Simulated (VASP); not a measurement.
# Ta4O (P6/mmm) in VASP: further runs, part 2 of 2

VASP 6.6.1. The steps go on from the part before.

## Step 3: Single point, PBE

This run uses another cell than the first one, of 21.20 Å³/atom.

The input, INCAR:

```
PREC     = Accurate       # precision mode
ENCUT    = 700            # plane-wave cutoff, eV
EDIFF    = 1E-6           # SCF threshold, eV
ISMEAR   = 0              # smearing method
SIGMA    = 0.1            # smearing width, eV
LREAL    = False          # projectors in reciprocal space
LASPH    = True           # aspherical terms in the spheres
NELM     = 120            # most SCF steps
ALGO     = Normal         # electronic algorithm
ISIF     = 2              # what is computed and relaxed
LWAVE    = False          # write WAVECAR
LCHARG   = False          # write CHGCAR
GGA      = PE             # functional
NBANDS   = 37             # bands
GGA_COMPAT= False
```

The input, KPOINTS:

```
regular mesh
0
Gamma
  12 12 10
```

The input, POSCAR:

```
Ta4O
1.0
    5.6542207678      0.0000000000      0.0000000000
   -2.8271103839      4.8966988236      0.0000000000
    0.0000000000      0.0000000000      3.8287747064
Ta O
4 1
Direct
    0.5000000000      0.0000000000      0.5000000000
    0.0000000000      0.5000000000      0.5000000000
    0.5000000000      0.5000000000      0.5000000000
    0.0000000000      0.0000000000      0.5000000000
    0.0000000000      0.0000000000      0.0000000000
```

Potentials or basis: VASP PAW PBE potentials, release 64 (Ta_sv_GW, O).

The run is started by

```
cat potpaw_PBE.64/Ta_sv_GW/POTCAR potpaw_PBE.64/O/POTCAR > POTCAR
mpirun -np 1 vasp_std > vasp.out
```

OUTCAR:

```text
PREC = Accurate
   ENCUT = 700
   EDIFF = 1E-6
   ISMEAR = 0
   LREAL = False
   LASPH = True
   NELM = 120
   ISIF = 2
   GGA = PE

 ion  position               nearest neighbor table
   1  0.500  0.000  0.500-   4 2.83   4 2.83   2 2.83   3 2.83   3 2.83   2 2.83
   2  0.000  0.500  0.500-   3 2.83   3 2.83   4 2.83   4 2.83   1 2.83   1 2.83
   3  0.500  0.500  0.500-   2 2.83   2 2.83   4 2.83   1 2.83   1 2.83   4 2.83
   4  0.000  0.000  0.500-   5 1.91   5 1.91   1 2.83   1 2.83   3 2.83   2 2.83   2 2.83   3 2.83

   5  0.000  0.000  0.000-   4 1.91   4 1.91

  LATTYP: Found a hexagonal cell.
 ALAT       =     5.6542207678
 C/A-ratio  =     0.6771533804

  Lattice vectors:

 A1 = (   5.6542207678,   0.0000000000,   0.0000000000)
 A2 = (  -2.8271103839,   4.8966988236,   0.0000000000)
 A3 = (   0.0000000000,   0.0000000000,   3.8287747064)

Analysis of symmetry for initial positions (statically):
=====================================================================
 Subroutine PRICEL returns:
 Original cell was already a primitive cell.

 Routine SETGRP: Setting up the symmetry group for a
 hexagonal supercell.

 Subroutine GETGRP returns: Found 24 space group operations
 (whereof 24 operations were pure point group operations)
 out of a pool of 24 trial point group operations.

The static configuration has the point symmetry D_6h.

Analysis of symmetry for dynamics (positions and initial velocities):
=====================================================================
 Subroutine PRICEL returns:
 Original cell was already a primitive cell.

 Routine SETGRP: Setting up the symmetry group for a
 hexagonal supercell.

 Subroutine GETGRP returns: Found 24 space group operations
 (whereof 24 operations were pure point group operations)
 out of a pool of 24 trial point group operations.

The dynamic configuration has the point symmetry D_6h.

 Subroutine INISYM returns: Found 24 space group operations
 (whereof 24 operations are pure point group operations),
 and found     1 'primitive' translations

----------------------------------------------------------------------------------------

                                     Primitive cell

  volume of cell :     106.0073

  direct lattice vectors                    reciprocal lattice vectors
     5.654220768  0.000000000  0.000000000     0.176859030  0.102109609  0.000000000
    -2.827110384  4.896698824  0.000000000     0.000000000  0.204219217  0.000000000
     0.000000000  0.000000000  3.828774706     0.000000000  0.000000000  0.261180163

  length of vectors
     5.654220768  5.654220768  3.828774706     0.204219217  0.204219217  0.261180163

  position of ions in fractional coordinates (direct lattice)
     0.500000000  0.000000000  0.500000000
     1.000000000  0.500000000  0.500000000
     0.500000000  0.500000000  0.500000000
     0.000000000  0.000000000  0.500000000
     0.000000000  0.000000000  0.000000000

  ion indices of the primitive-cell ions
   primitive index   ion index
                 1           1
                 2           2
                 3           3
                 4           4
                 5           5

----------------------------------------------------------------------------------------

 KPOINTS: regular mesh

[... 26 lines left out ...]
  0.166667  0.000000  0.000000      6.000000
  0.250000  0.000000  0.000000      6.000000
  0.333333  0.000000  0.000000      6.000000
  0.416667 -0.000000  0.000000      6.000000
[... 16 lines left out ...]
  0.250000  0.000000  0.100000     12.000000
  0.333333  0.000000  0.100000     12.000000
 [... further k-points ...]
   k-points           NKPTS =    114   k-points in BZ     NKDIM =    114   number of bands    NBANDS=     37
   number of dos      NEDOS =    301   number of ions     NIONS =      5
   total plane-waves  NPLWV =  90000
   dimension x,y,z NGX =    50 NGY =   50 NGZ =   36
   dimension x,y,z NGXF=   100 NGYF=  100 NGZF=   72
   ions per type =               4   1
   NGX,Y,Z   is equivalent  to a cutoff of  14.70, 14.70, 15.63 a.u.
   NGXF,Y,Z  is equivalent  to a cutoff of  29.40, 29.40, 31.26 a.u.
 SYSTEM =  unknown system
   PREC   = accura    normal or accurate (medium, high low for compatibility)
   ISTART =      0    job   : 0-new  1-cont  2-samecut
   ICHARG =      2    charge: 1-file 2-atom 10-const
   ISPIN  =      1    spin polarized calculation?
   LNONCOLLINEAR =      F non collinear calculations
   LSORBIT =      F    spin-orbit coupling
   LASPH  =      T    aspherical Exc in radial PAW
   ENCUT  =  700.0 eV  51.45 Ry    7.17 a.u.  12.20 12.20  8.26*2*pi/ulx,y,z
   NELM   =    120;   NELMIN=  2; NELMDL= -5     # of ELM steps
   EDIFF  = 0.1E-05   stopping-criterion for ELM
   LREAL  =      F    real-space projection
   EDIFFG = 0.1E-04   stopping-criterion for IOM
   NSW    =      0    number of steps for IOM
   IBRION =     -1    ionic relax: 0-MD 1-quasi-New 2-CG
   NFREE  =      0    steps in history (QN), initial steepest desc. (CG)
   ISIF   =      2    stress and relaxation
   ISYM   =      2    0-nonsym 1-usesym 2-fastsym
   POTIM  = 0.5000    time-step for ionic-motion
   TEBEG  =    0.0;   TEEND  =   0.0 temperature during run
   PSTRESS=    0.0 pullay stress
   NELECT =      58.0000    total number of electrons
   NUPDOWN=      -1.0000    fix difference up-down
   EMIN   =  10.00;   EMAX   =-10.00  energy-range for DOS
   EFERMI =   0.00;   METHOD = LEGACY
   ISMEAR =     0;   SIGMA  =   0.10  broadening in eV -4-tet -1-fermi 0-gaus
   EFERMI_NEDOS =   21; number of points for ismear=-14 and -15
   IALGO  =     38    algorithm
   IMIX   =      4    mixing-type and parameters
     AMIX     =   0.40;   BMIX     =  1.00
     AMIX_MAG =   1.60;   BMIX_MAG =  1.00
  volume/ion in A,a.u.               =      21.20       143.07
  Fermi-wavevector in a.u.,A,eV,Ry     =   1.338974  2.530294 24.393227  1.792852
  Thomas-Fermi vector in A             =   2.467402
   LORBIT       =      0    0 simple, 1 ext, 2 COOP (PROOUT), +10 PAW based schemes
   GGA     = PE    functional components
   LHFCALC =     F    Hartree Fock is set to
   AEXX    =    0.0000 exact exchange contribution
   IVDW    =     0    specifies the selected vdW correction
   LEPSILON=     F    determine dielectric tensor
   LRPA    =     F    only Hartree local field effects (RPA)
 non-spin polarized calculation
 Gauss-broadening in eV      SIGMA  =   0.10
  energy-cutoff  :      700.00
  volume of cell :      106.01
 maximum number of plane-waves:      4488
 NGX is ok and might be reduce to    50

 number of electron      57.9999995 magnetization

 Free energy of the ion-electron system (eV)
  ---------------------------------------------------
  ext. energy  EPLUGINS =         0.00000000
  ---------------------------------------------------
  free energy    TOTEN  =       -57.78586070 eV

  energy without entropy =      -57.75033318  energy(sigma->0) =      -57.76809694

 E-fermi :   6.8800     XC(G=0): -11.0982

 val. band max:        6.8798895641   @ k =   0.3333   0.1667   0.1000
 cond. band min:       6.8800667938   @ k =   0.4167   0.0833   0.1000
 fundamental gap:      0.0001772297
 Fermi energy:         6.8799598272

 k-point     1 :       0.0000    0.0000    0.0000
  band No.  band energies     occupation
      1     -61.1466      2.00000
      2     -61.0558      2.00000
      3     -61.0558      2.00000
      4     -60.6935      2.00000
      5     -28.0882      2.00000
      6     -28.0588      2.00000
[... 949 lines left out ...]
     36       8.7666      0.00000
     37       9.0076      0.00000

 [... further k-points ...]

------------------------ aborting loop because EDIFF is reached ----------------------------------------

  FORCE on cell =-STRESS in cart. coord.  units (eV):
  Direction    XX          YY          ZZ          XY          YZ          ZX
  --------------------------------------------------------------------------------------
  -------------------------------------------------------------------------------------
  Total       -0.2498761     -0.2498761      0.0438618     -0.0000000      0.0000000      0.0000000
  in kB       -3.7765850     -3.7765850      0.6629206     -0.0000000      0.0000000      0.0000000
  external PRESSURE =      -2.2967498 kB  Pullay stress =       0.0000000 kB

 VOLUME and BASIS-vectors are now :
 -----------------------------------------------------------------------------
  energy-cutoff  :      700.00
  volume of cell :      106.01
      direct lattice vectors                 reciprocal lattice vectors
     5.654220768  0.000000000  0.000000000     0.176859030  0.102109609  0.000000000
    -2.827110384  4.896698824  0.000000000     0.000000000  0.204219217  0.000000000
     0.000000000  0.000000000  3.828774706     0.000000000  0.000000000  0.261180163

 POSITION                                       TOTAL-FORCE (eV/Angst)
 -----------------------------------------------------------------------------------
      2.82711      0.00000      1.91439        -0.000000      0.000000      0.000000
     -1.41356      2.44835      1.91439         0.000000      0.000000      0.000000
      1.41356      2.44835      1.91439         0.000000      0.000000      0.000000
      0.00000      0.00000      1.91439        -0.000000      0.000000      0.000000
      0.00000      0.00000      0.00000         0.000000      0.000000      0.000000
 -----------------------------------------------------------------------------------
    total drift:                                0.000000      0.000000      0.000000

  FREE ENERGIE OF THE ION-ELECTRON SYSTEM (eV)
  ---------------------------------------------------
  free  energy   TOTEN  =       -57.7858607000 eV

  energy  without entropy=      -57.7503331754  energy(sigma->0) =      -57.76809694
```

It took 8.6 min on 1 thread of Intel Xeon 6975P-C (Granite Rapids), shared host; peak memory 0.7 GiB.

What came out:

* Free energy: -57.7859 eV
* Pressure: -0.2 GPa
* Band gap on the k mesh: zero (bands 29 and 30 overlap by 1.50 eV)

Caveat: spin-orbit coupling is left out, which moves the levels of the heavy elements.
